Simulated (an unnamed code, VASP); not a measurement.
## One calculation of InAs, two programs

File INCAR:

```
PREC = Accurate ; ENCUT = 520
EDIFF = 1E-6 ; ISMEAR = 0
SIGMA = 0.1 ; LREAL = F
LASPH = T ; NELM = 60
ALGO = Normal ; ISIF = 2
LWAVE = F ; LCHARG = F
LDIPOL = T ; IDIPOL = 3
DIPOL = 0.5 0.5 0.500 ; GGA = PE
NBANDS = 66
```

Contents of KPOINTS:

```
regular mesh
0
Gamma
  8 6 1
```

File POSCAR:

```
InAs
1.0
    4.3746994688      0.0000000000      0.0000000000
    0.0000000000      6.1867593201      0.0000000000
    0.0000000000      0.0000000000     25.9367486720
In As
6 6
Direct
    0.5000000000      0.5000000000      0.2891650027
    0.0000000000      0.0000000000      0.3734990016
    0.5000000000      0.5000000000      0.4578330005
    0.0000000000      0.0000000000      0.5421669995
    0.5000000000      0.5000000000      0.6265009984
    0.0000000000      0.0000000000      0.7108349973
    0.0000000000      0.2500000000      0.2891650027
    0.5000000000      0.7500000000      0.3734990016
    0.0000000000      0.2500000000      0.4578330005
    0.5000000000      0.7500000000      0.5421669995
    0.0000000000      0.2500000000      0.6265009984
    0.5000000000      0.7500000000      0.7108349973
```

Input for the unnamed code:

```yaml
crystal:
  lattice:
    - [4.3746994688, 0.0, 0.0]
    - [0.0, 6.1867593201, 0.0]
    - [0.0, 0.0, 25.936748672]
  atoms:
    - { symbol: In, position: [0.5, 0.5, 0.2891650027] }
    - { symbol: As, position: [0.0, 0.25, 0.2891650027] }
    - { symbol: In, position: [0.0, 0.0, 0.3734990016] }
    - { symbol: As, position: [0.5, 0.75, 0.3734990016] }
    - { symbol: In, position: [0.5, 0.5, 0.4578330005] }
    - { symbol: As, position: [0.0, 0.25, 0.4578330005] }
    - { symbol: In, position: [0.0, 0.0, 0.5421669995] }
    - { symbol: As, position: [0.5, 0.75, 0.5421669995] }
    - { symbol: In, position: [0.5, 0.5, 0.6265009984] }
    - { symbol: As, position: [0.0, 0.25, 0.6265009984] }
    - { symbol: In, position: [0.0, 0.0, 0.7108349973] }
    - { symbol: As, position: [0.5, 0.75, 0.7108349973] }
basis:
  ecutwfc: 420
kpoints:
  mp_grid: { grid: [8, 6, 1] }
hamiltonian:
  xc: pbe
scf:
  occupations: { method: gaussian, width: 0.1 }
output:
  forces: true
  stress: true
  eigenvalues: true
  write_density: true
  write_potential: true
  elf: true
  volumetric_format: npy
efield:
  axis: 3
  dipole_correction: true
  ramp_width: 0.04
```

Alike in both runs: task single point; functional PBE; k mesh 8 × 6 × 1; occupations gaussian, width 0.1 eV; no spin polarisation.

|  | VASP | unnamed code |
| --- | --- | --- |
| version | VASP 6.6.1 | unnamed code |
| potentials or method | VASP PAW PBE potentials, release 64 (In_d, As) | scalar-relativistic, plane waves, PAW |
| plane-wave cutoff (eV) | 520 | 420 |
| valence electrons in the cell | 108 | 168 |

```csv
,VASP,unnamed code,unnamed code less VASP
gap on the k mesh at the Fermi level (eV),0.31,0.32,+0.005
least direct gap on the mesh (eV),0.33,0.33,+0.002
rms of the force components (eV/Å),0.422,0.423,+0.0009
```

The functional is the same, so the differences come from potentials, cutoffs and numerics. VASP's potentials hold 108 valence electrons a cell and the unnamed code's 168, so a difference there can come from the potentials and not from the codes. The unnamed code's warnings: xc potential rough in thin density.

Time and hardware:

|  | unnamed code | VASP |
| --- | --- | --- |
| wall time | 240 s | not given |
| run on | 1 thread | 1 core |
| processor | Intel Xeon Platinum 8259CL (Skylake/Cascade Lake) | virtual AMD Turin |
| launch command | `dft run input.yaml --threads 1 --pin off --max-ram 2560MiB --backend cpu --events-out ev --progress --plain --runs-dir out` | `mpirun -np 1 vasp_std > vasp.out` |

Each time is that of a single run on a shared host, so it is rough. A run may also have computed things that aren't shown. The unnamed code was a development build. These times show the scale of the cost.
